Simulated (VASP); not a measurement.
# NbH2: relaxation of volume and atoms at fixed shape with PBEsol

NbH2:

```
Nb H
1.0
     0.00000    2.28150    2.28150
     2.28150    0.00000    2.28150
     2.28150    2.28150    0.00000
Nb H
1 2
Cartesian
  0.0000 0.0000 0.0000
  1.1407 1.1407 1.1407
  3.4223 3.4223 3.4223
```

- Program: VASP 6.6.1
- Task: relaxation of volume and atoms at fixed shape
- Functional: PBEsol
- Potentials or basis: VASP PAW PBE potentials, release 64 (Nb_sv, H)
- Cutoff: 500 eV
- k mesh: 8 × 8 × 8
- Occupations: fermi-dirac, width 0.02 eV
- Spin: no spin polarisation
- Dipole correction: no
- Further INCAR settings: ALGO = Normal; EDIFF = 1e-07; IBRION = 2; EDIFFG = -0.02; NSW = 60; ISIF = 8

```yaml
Relaxed_volume: 7.67 Å³/atom
Relaxed_cell: a = 3.193 Å, b = 3.193 Å, c = 3.193 Å, α = 60.00°, β = 60.00°, γ = 60.00°
Space_group_after_relaxing_to_0.1_Å: Fm-3m (No. 225)
Energy_gained_by_relaxing: 4.4 meV/atom
Ionic_steps: 3
Pressure_after_relaxing: 0.0 GPa
Band_gap_on_the_k_mesh: zero (an odd number of electrons rules out a gap without spin polarisation)
```

Step by step:
| step | energy change (eV) | largest force (eV/Å) | pressure (GPa) | volume (Å³) |
| --- | --- | --- | --- | --- |
| 1 | 0.0000 | 0.0000 | -5.69 | 23.75 |
| 2 | -0.0120 | 0.0000 | 1.91 | 22.80 |
| 3 | -0.0133 | 0.0000 | 0.01 | 23.02 |

Final structure:
```
Nb H
1.0
     0.00000    2.25781    2.25781
     2.25781    0.00000    2.25781
     2.25781    2.25781    0.00000
Nb H
1 2
Direct
  0.00000 0.00000 0.00000
  0.25000 0.25000 0.25000
  0.75000 0.75000 0.75000
```

Levels at points of the mesh, in eV from the Fermi level:
```tsv
k point	band 5	band 6	band 7	band 8	band 9	band 10	band 11
(0.00, 0.00, 0.00)	-10.92	-1.48	-1.48	-1.48	-1.18	1.26	1.26
(0.50, 0.00, 0.00)	-8.61	-4.98	-1.33	-1.33	2.70	2.70	5.04
(0.50, 0.50, 0.00)	-7.76	-5.04	-4.58	2.88	2.95	2.95	7.18
```

Wall time 50 s on 1 thread of Intel Xeon 8481C (shared host), peak memory 0.14 GiB.

Caveat: the PAW data sets were made with another functional, which shifts forces and pressure a little; an odd number of electrons without spin polarisation forces a metal; a magnetic or distorted state may lie lower.
